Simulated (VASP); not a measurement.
# Ni (I4/mmm) in VASP: further runs

Runs on Ni. Level: PBE. Tasks: single point, relaxation of cell and atoms.

Everything below comes from runs of VASP 6.6.1. Logs are shortened: lines on timing, memory, paths and dates and some standing lists are left out, and cuts for length are marked.

## Step 1: The cell of the first run

The structure is tetragonal, space group I4/mmm (No. 139). Conventional cell: a = 2.967 Å, b = 2.967 Å, c = 2.517 Å, α = 90.00°, β = 90.00°, γ = 90.00°. Within 3.2 Å of Ni (site symmetry 4/mmm) lie 14 Ni at 2.45 to 2.97 Å.

## Step 2: Single point, PBE, collinear spin, ferromagnetic start

INCAR

```
PREC = Accurate
ENCUT = 520
EDIFF = 1E-7
ISMEAR = 0
SIGMA = 0.1
LREAL = F
LASPH = T
NELM = 150
ALGO = Normal
ISIF = 2
LWAVE = F
LCHARG = F
ISPIN = 2
MAGMOM = 0.93
LORBIT = 11
LMAXMIX = 4
GGA = PE
NBANDS = 15
```

KPOINTS

```
regular mesh
0
Gamma
  8 8 8
```

POSCAR

```
Ni
1.0
   -1.4834411909      1.4834411909      1.2586642927
    1.4834411909     -1.4834411909      1.2586642927
    1.4834411909      1.4834411909     -1.2586642927
Ni
1
Direct
    0.5000000000      0.5000000000      0.0000000000
```

Potentials or basis: VASP PAW PBE potentials, release 64 (Ni).

Started as:

```console
$ cat potpaw_PBE.64/Ni/POTCAR > POTCAR
$ mpirun -np 1 vasp_std > vasp.out
```

OUTCAR:

```text
PREC = Accurate
   ENCUT = 520
   EDIFF = 1E-7
   ISMEAR = 0
   LREAL = F
   LASPH = T
   NELM = 150
   ISIF = 2
   ISPIN = 2
   LORBIT = 11
   GGA = PE

 ion  position               nearest neighbor table
   1  0.500  0.500  0.000-

  LATTYP: Found a body centered tetragonal cell.
 ALAT       =     2.9668823818
 C/A-ratio  =     0.8484760302

  Lattice vectors:

 A1 = (  -1.4834411909,   1.4834411909,   1.2586642927)
 A2 = (   1.4834411909,  -1.4834411909,   1.2586642927)
 A3 = (   1.4834411909,   1.4834411909,  -1.2586642927)

Analysis of symmetry for initial positions (statically):
=====================================================================
 Subroutine PRICEL returns:
 Original cell was already a primitive cell.

 Routine SETGRP: Setting up the symmetry group for a
 body centered tetragonal supercell.

 Subroutine GETGRP returns: Found 16 space group operations
 (whereof 16 operations were pure point group operations)
 out of a pool of 16 trial point group operations.

The static configuration has the point symmetry D_4h.

Analysis of symmetry for dynamics (positions and initial velocities):
=====================================================================
 Subroutine PRICEL returns:
 Original cell was already a primitive cell.

 Routine SETGRP: Setting up the symmetry group for a
 body centered tetragonal supercell.

 Subroutine GETGRP returns: Found 16 space group operations
 (whereof 16 operations were pure point group operations)
 out of a pool of 16 trial point group operations.

The dynamic configuration has the point symmetry D_4h.

Analysis of structural, dynamic, and magnetic symmetry:
=====================================================================
 Subroutine PRICEL returns:
 Original cell was already a primitive cell.

 Routine SETGRP: Setting up the symmetry group for a
 body centered tetragonal supercell.

 Subroutine GETGRP returns: Found 16 space group operations
 (whereof 16 operations were pure point group operations)
 out of a pool of 16 trial point group operations.

The overall configuration has the point symmetry D_4h.

 Subroutine INISYM returns: Found 16 space group operations
 (whereof 16 operations are pure point group operations),
 and found     1 'primitive' translations

----------------------------------------------------------------------------------------

                                     Primitive cell

  volume of cell :      11.0793

  direct lattice vectors                    reciprocal lattice vectors
    -1.483441191  1.483441191  1.258664293     0.000000000  0.337054143  0.397246512
     1.483441191 -1.483441191  1.258664293     0.337054143  0.000000000  0.397246512
     1.483441191  1.483441191 -1.258664293     0.337054143  0.337054143  0.000000000

  length of vectors
     2.446514119  2.446514119  2.446514119     0.520970524  0.520970524  0.476666541

  position of ions in fractional coordinates (direct lattice)
     0.500000000  0.500000000  0.000000000

  ion indices of the primitive-cell ions
   primitive index   ion index
                 1           1

----------------------------------------------------------------------------------------

 KPOINTS: regular mesh

Automatic generation of k-mesh.
 Grid dimensions read from file:
 generate k-points for:    8    8    8

 Generating k-lattice:

  Cartesian coordinates                     Fractional coordinates (reciprocal lattice)
     0.000000000  0.042131768  0.049655814     0.125000000  0.000000000  0.000000000
     0.042131768  0.000000000  0.049655814     0.000000000  0.125000000  0.000000000
     0.042131768  0.042131768  0.000000000     0.000000000  0.000000000  0.125000000

  Length of vectors
     0.065121316  0.065121316  0.059583318

  Shift w.r.t. Gamma in fractional coordinates (k-lattice)
     0.000000000  0.000000000  0.000000000

 Subroutine IBZKPT returns following result:
 ===========================================

 Found     59 irreducible k-points:

 Following reciprocal coordinates:
            Coordinates               Weight
  0.000000  0.000000  0.000000      1.000000
  0.125000  0.000000 -0.000000      8.000000
  0.250000  0.000000 -0.000000      8.000000
  0.375000  0.000000 -0.000000      8.000000
  0.500000  0.000000 -0.000000      4.000000
  0.125000  0.125000 -0.000000      8.000000
[... 16 lines left out ...]
  0.250000  0.125000  0.125000     16.000000
  0.375000  0.125000  0.125000      8.000000
 [... further k-points ...]
   k-points           NKPTS =     59   k-points in BZ     NKDIM =     59   number of bands    NBANDS=     15
   number of dos      NEDOS =    301   number of ions     NIONS =      1
   total plane-waves  NPLWV =   5832
   dimension x,y,z NGX =    18 NGY =   18 NGZ =   18
   dimension x,y,z NGXF=    36 NGYF=   36 NGZF=   36
   ions per type =               1
   NGX,Y,Z   is equivalent  to a cutoff of  12.23, 12.23, 12.23 a.u.
   NGXF,Y,Z  is equivalent  to a cutoff of  24.46, 24.46, 24.46 a.u.
 SYSTEM =  unknown system
   PREC   = accura    normal or accurate (medium, high low for compatibility)
   ISTART =      0    job   : 0-new  1-cont  2-samecut
   ICHARG =      2    charge: 1-file 2-atom 10-const
   ISPIN  =      2    spin polarized calculation?
   LNONCOLLINEAR =      F non collinear calculations
   LSORBIT =      F    spin-orbit coupling
   LASPH  =      T    aspherical Exc in radial PAW
   ENCUT  =  520.0 eV  38.22 Ry    6.18 a.u.   4.55  4.55  4.55*2*pi/ulx,y,z
   NELM   =    150;   NELMIN=  2; NELMDL= -5     # of ELM steps
   EDIFF  = 0.1E-06   stopping-criterion for ELM
   LREAL  =      F    real-space projection
   EDIFFG = 0.1E-05   stopping-criterion for IOM
   NSW    =      0    number of steps for IOM
   IBRION =     -1    ionic relax: 0-MD 1-quasi-New 2-CG
   NFREE  =      0    steps in history (QN), initial steepest desc. (CG)
   ISIF   =      2    stress and relaxation
   ISYM   =      2    0-nonsym 1-usesym 2-fastsym
   POTIM  = 0.5000    time-step for ionic-motion
   TEBEG  =    0.0;   TEEND  =   0.0 temperature during run
   PSTRESS=    0.0 pullay stress
   NELECT =      10.0000    total number of electrons
   NUPDOWN=      -1.0000    fix difference up-down
   EMIN   =  10.00;   EMAX   =-10.00  energy-range for DOS
   EFERMI =   0.00;   METHOD = LEGACY
   ISMEAR =     0;   SIGMA  =   0.10  broadening in eV -4-tet -1-fermi 0-gaus
   EFERMI_NEDOS =   21; number of points for ismear=-14 and -15
   IALGO  =     38    algorithm
   IMIX   =      4    mixing-type and parameters
     AMIX     =   0.40;   BMIX     =  1.00
     AMIX_MAG =   1.60;   BMIX_MAG =  1.00
  volume/ion in A,a.u.               =      11.08        74.77
  Fermi-wavevector in a.u.,A,eV,Ry     =   1.582115  2.989763 34.056566  2.503087
  Thomas-Fermi vector in A             =   2.682087
   LORBIT       =     11    0 simple, 1 ext, 2 COOP (PROOUT), +10 PAW based schemes
   GGA     = PE    functional components
   LHFCALC =     F    Hartree Fock is set to
   AEXX    =    0.0000 exact exchange contribution
   IVDW    =     0    specifies the selected vdW correction
   LEPSILON=     F    determine dielectric tensor
   LRPA    =     F    only Hartree local field effects (RPA)
 spin polarized calculation
 Gauss-broadening in eV      SIGMA  =   0.10
  energy-cutoff  :      520.00
  volume of cell :       11.08
 maximum number of plane-waves:       313
   NGX =  9   NGY =  9   NGZ =  9

 number of electron      10.0000000 magnetization       0.9300000

 number of electron       9.9999999 magnetization       0.7021096

 Free energy of the ion-electron system (eV)
  ---------------------------------------------------
  ext. energy  EPLUGINS =         0.00000000
  ---------------------------------------------------
  free energy    TOTEN  =        -5.40271625 eV

  energy without entropy =       -5.39728237  energy(sigma->0) =       -5.39999931

 E-fermi :   9.0957     XC(G=0): -13.1419

 val. band max:        9.0947274722   @ k =   0.3750   0.0000  -0.0000
 cond. band min:       9.1122979805   @ k =  -0.1250   0.3750   0.1250
 fundamental gap:      0.0175705083
 Fermi energy:         9.0956989293

 spin component 1

 k-point     1 :       0.0000    0.0000    0.0000
  band No.  band energies     occupation
      1       0.2325      1.00000
      2       6.1454      1.00000
      3       7.0224      1.00000
      4       7.0224      1.00000
      5       7.2287      1.00000
      6       8.4538      1.00000
      7      33.1485      0.00000
      8      33.1485      0.00000
      9      37.9204      0.00000
     10      38.4100      0.00000
     11      38.4970      0.00000
     12      40.7229      0.00000
     13      40.7229      0.00000
     14      42.1933      0.00000
[... 401 lines left out ...]
      2       5.5148      1.00000
      3       7.0576      1.00000
      4       8.0631      1.00000
      5       8.3507      1.00000
      6      12.6421      0.00000
      7      16.4146      0.00000
      8      22.2227      0.00000
      9      22.8630      0.00000
     10      37.3783      0.00000
     11      40.9884      0.00000
     12      44.6644      0.00000
     13      48.7096      0.00000
     14      54.1732      0.00000
     15      54.3584      0.00000

 [... further k-points ...]

 spin component 2

 k-point     1 :       0.0000    0.0000    0.0000
  band No.  band energies     occupation
      1       0.2241      1.00000
      2       7.0503      1.00000
      3       7.7959      1.00000
      4       7.7959      1.00000
      5       8.0219      1.00000
      6       8.9750      0.95606
      7      33.0634      0.00000
      8      33.0634      0.00000
      9      38.1568      0.00000
     10      38.3937      0.00000
     11      38.4376      0.00000
     12      40.8573      0.00000
     13      40.8573      0.00000
     14      42.0765      0.00000
[... 401 lines left out ...]
      2       6.2062      1.00000
      3       7.6890      1.00000
      4       8.6056      1.00000
      5       9.2086      0.05518
      6      12.9718      0.00000
      7      16.7479      0.00000
      8      22.3638      0.00000
      9      22.9933      0.00000
     10      37.3757      0.00000
     11      41.0895      0.00000
     12      44.7130      0.00000
     13      48.7402      0.00000
     14      54.3940      0.00000
     15      54.9526      0.00000

 [... further k-points ...]

------------------------ aborting loop because EDIFF is reached ----------------------------------------

  FORCE on cell =-STRESS in cart. coord.  units (eV):
  Direction    XX          YY          ZZ          XY          YZ          ZX
  --------------------------------------------------------------------------------------
  -------------------------------------------------------------------------------------
  Total       -0.0393387     -0.0393387     -0.0056078      0.0000000      0.0000000      0.0000000
  in kB       -5.6887958     -5.6887958     -0.8109425      0.0000000      0.0000000      0.0000000
  external PRESSURE =      -4.0628447 kB  Pullay stress =       0.0000000 kB

 VOLUME and BASIS-vectors are now :
 -----------------------------------------------------------------------------
  energy-cutoff  :      520.00
  volume of cell :       11.08
      direct lattice vectors                 reciprocal lattice vectors
    -1.483441191  1.483441191  1.258664293     0.000000000  0.337054143  0.397246512
     1.483441191 -1.483441191  1.258664293     0.337054143  0.000000000  0.397246512
     1.483441191  1.483441191 -1.258664293     0.337054143  0.337054143  0.000000000

 POSITION                                       TOTAL-FORCE (eV/Angst)
 -----------------------------------------------------------------------------------
      0.00000      0.00000      1.25866         0.000000      0.000000      0.000000
 -----------------------------------------------------------------------------------
    total drift:                                0.000000      0.000000     -0.000000

  FREE ENERGIE OF THE ION-ELECTRON SYSTEM (eV)
  ---------------------------------------------------
  free  energy   TOTEN  =        -5.4027162460 eV

  energy  without entropy=       -5.3972823733  energy(sigma->0) =       -5.39999931

 total charge

# of ion       s       p       d       tot
------------------------------------------
    1        0.494   0.480   8.315   9.290

 magnetization (x)

# of ion       s       p       d       tot
------------------------------------------
    1       -0.004  -0.019   0.733   0.711
```

It took 21 s on 1 thread of Intel Xeon 6975P-C (Granite Rapids), shared host; peak memory 0.12 GiB.

Results:

```
Free energy                                           : -5.4027 eV
Pressure                                              : -0.4 GPa
Net moment                                            : 0.70 μB per cell
Site moments                                          : Ni +0.71 μB
Valence electrons inside the program's atomic spheres : Ni 9.29
```

Stress tensor (GPa, compression positive):
```
-0.57  0.00  0.00
 0.00 -0.57  0.00
 0.00  0.00 -0.08
```

Caveat: the k points lie up to 0.41 Å⁻¹ apart.

## Step 3: Single point, PBE, collinear spin, ferromagnetic start

This run uses another cell than the first one, of 11.01 Å³/atom.

INCAR

```
SYSTEM = Ni
PREC = Accurate
ENCUT = 520
EDIFF = 1E-7
ISMEAR = 0
SIGMA = 0.1
LREAL = .False.
LASPH = .True.
NELM = 150
ALGO = Normal
ISIF = 2
LWAVE = .False.
LCHARG = .True.
ISPIN = 2
MAGMOM = 0.82
LORBIT = 11
LMAXMIX = 4
GGA = PE
LELF = .True.
LVHAR = .True.
NBANDS = 15
```

KPOINTS

```
regular mesh
0
Gamma
  22 22 22
  0 0 0
```

POSCAR

```
Ni
1.0
   -1.4745718641      1.4745718641      1.2658889495
    1.4745718641     -1.4745718641      1.2658889495
    1.4745718641      1.4745718641     -1.2658889495
Ni
1
Direct
    0.5000000000      0.5000000000      0.0000000000
```

Potentials or basis: VASP PAW PBE potentials, release 64 (Ni).

Started as:

```console
$ cat potpaw_PBE.64/Ni/POTCAR > POTCAR
$ mpirun -np 1 vasp_std > vasp.out
```

Wall time 5.7 min (1 thread of Intel Xeon 8259CL, shared host); peak memory 0.3 GiB.

It converged, with:

- Free energy: -5.3975 eV
- Pressure: 0.0 GPa
- Net moment: 0.60 μB per cell
- Site moments: Ni +0.61 μB
- Valence electrons inside the program's atomic spheres: Ni 9.30

Stress tensor (GPa, compression positive):
```
-0.17  0.00  0.00
 0.00 -0.17  0.00
 0.00  0.00  0.27
```

Levels at points of the mesh, in eV from the Fermi level:
Spin up:
```
           k point  band 3  band 4  band 5  band 6  band 7  band 8
(0.00, 0.00, 0.00)   -1.99   -1.99   -1.69   -0.54   24.39   24.39
(0.50, 0.00, 0.00)   -1.00   -0.55   -0.20    0.80    7.07   17.90
(0.50, 0.50, 0.00)   -1.76   -0.91   -0.49   -0.24    5.24   21.85
(0.50, 0.50, 0.50)   -0.42   -0.42   -0.24    7.77    7.77   14.03
```
Spin down:
```
           k point  band 1  band 2  band 3  band 4  band 5  band 6  band 7  band 8  band 9  band 10
(0.00, 0.00, 0.00)   -8.86   -2.02   -1.32   -1.32   -0.99   -0.10   24.29   24.29   29.16    29.48
(0.50, 0.00, 0.00)   -4.19   -2.85   -0.52    0.21    0.64    0.75    7.39   17.84   18.55    22.69
(0.50, 0.50, 0.00)   -4.29   -1.92   -1.03   -0.55   -0.48    0.51    5.70   21.74   23.57    26.56
(0.50, 0.50, 0.50)   -3.91   -3.74    0.32    0.32    0.67    7.78    7.78   14.11   14.17    15.38
```

(Part 1 of 2 ends here.)
